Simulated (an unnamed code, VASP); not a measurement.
## CsBr: VASP beside the unnamed code

The input INCAR:

```
SYSTEM = CsBr
PREC     = Accurate       ! precision mode
ENCUT    = 500            ! plane-wave cutoff, eV
EDIFF    = 1E-6           ! SCF threshold, eV
ISMEAR   = -1             ! smearing method
SIGMA    = 0.1            ! smearing width, eV
LREAL    = .FALSE.        ! projectors in reciprocal space
LASPH    = .TRUE.         ! aspherical terms in the spheres
NELM     = 120            ! most SCF steps
ALGO     = Normal         ! electronic algorithm
ISIF     = 2              ! what is computed and relaxed
LWAVE    = .FALSE.        ! write WAVECAR
LCHARG   = .FALSE.        ! write CHGCAR
GGA      = PE             ! functional
NBANDS   = 15             ! bands
GGA_COMPAT= .FALSE.
```

The input KPOINTS:

```
Automatic mesh
0
G
  4 4 4
  0 0 0
```

POSCAR

```
CsBr
1.0
    0.0000000000      3.6395080000      3.6395080000
    3.6395080000      0.0000000000      3.6395080000
    3.6395080000      3.6395080000      0.0000000000
Cs Br
1 1
Direct
    0.0000000000      0.0000000000      0.0000000000
    0.5000000000      0.5000000000      0.5000000000
```

Input for the unnamed code:

```yaml
crystal:
  lattice:
    - [0.0, 3.639508, 3.639508]
    - [3.639508, 0.0, 3.639508]
    - [3.639508, 3.639508, 0.0]
  atoms:
    - { symbol: Cs, position: [0.0, 0.0, 0.0] }
    - { symbol: Br, position: [0.5, 0.5, 0.5] }
  symmetry: { tolerance: 0.0003 }
kpoints:
  mp_grid: { grid: [4, 4, 4], shift: [0, 0, 0] }
magnetization:
  spin_polarized: false
scf:
  occupations: { method: fermi_dirac }
  lower_state_search: light
hamiltonian:
  pseudopotentials: { kind: paw }
  xc: pbe
basis:
  ecutwfc: 420
output:
  forces: true
  stress: true
  eigenvalues: true
```

Alike in both runs: task single point; functional PBE; k mesh 4 × 4 × 4; no spin polarisation.

|  | VASP | unnamed code |
| --- | --- | --- |
| version | VASP 6.6.1 | unnamed code |
| potentials or method | VASP PAW PBE potentials, release 64 (Cs_sv, Br), cutoff 500 eV | PAW plane waves |
| occupations | fermi-dirac, width 0.1 eV | fermi-dirac |
| valence electrons in the cell | 16 | 16 |

VASP gave:

- gap on the k mesh at the Fermi level (eV): 4.37
- pressure (GPa): 0.6

Which values does the unnamed code return?

gap on the k mesh at the Fermi level (eV): 4.39; pressure (GPa): 0.5.

Spin-orbit coupling is off throughout.
